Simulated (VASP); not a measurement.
A run of VASP 6.6.1:

The input INCAR:

```
SYSTEM = BiS2
  PREC = Accurate
  ENCUT = 500
  EDIFF = 1E-6
  ISMEAR = -1
  SIGMA = 0.05
  LREAL = .False.
  LASPH = .True.
  NELM = 120
  ALGO = Normal
  ISIF = 2
  LWAVE = .False.
  LCHARG = .False.
  GGA = PS
  NBANDS = 36
  GGA_COMPAT = .False.
```

The input KPOINTS:

```
Automatic mesh
0
Gamma
  6 6 2
  0 0 0
```

File POSCAR:

```
BiS2
1.0
    4.0763592272     -0.0116161868      0.3733222023
   -2.0507562627      3.5501622441     -0.0003324125
    1.0172978075      0.5869907166     11.2947092328
Bi S
2 4
Direct
    0.5154107579      0.2709495683      0.2560851962
    0.5167859909      0.7714406902      0.7513721864
    0.0789301417      0.5527219660      0.4108836413
    0.7662201583      0.3962141714      0.8772897424
    0.2660263226      0.6462019736      0.1301572483
    0.9532892827      0.4896834738      0.5965658203
```

Potentials or basis: VASP PAW PBE potentials, release 64 (Bi_d, S).

The run is started by

```sh
$ cat potpaw_PBE.64/Bi_d/POTCAR potpaw_PBE.64/S/POTCAR > POTCAR
$ mpirun -np 1 vasp_std > vasp.out
```

Hardware: 1 thread of Oxide Virtual Turin-like Processor, on a shared host.

Task: Estimate the wall time of this run.

Result: Run time: 2.6 min on 1 thread of Oxide Virtual Turin-like Processor, with other jobs on the host, peak memory 0.31 GiB. Counts: scf iterations 15, k points 40.
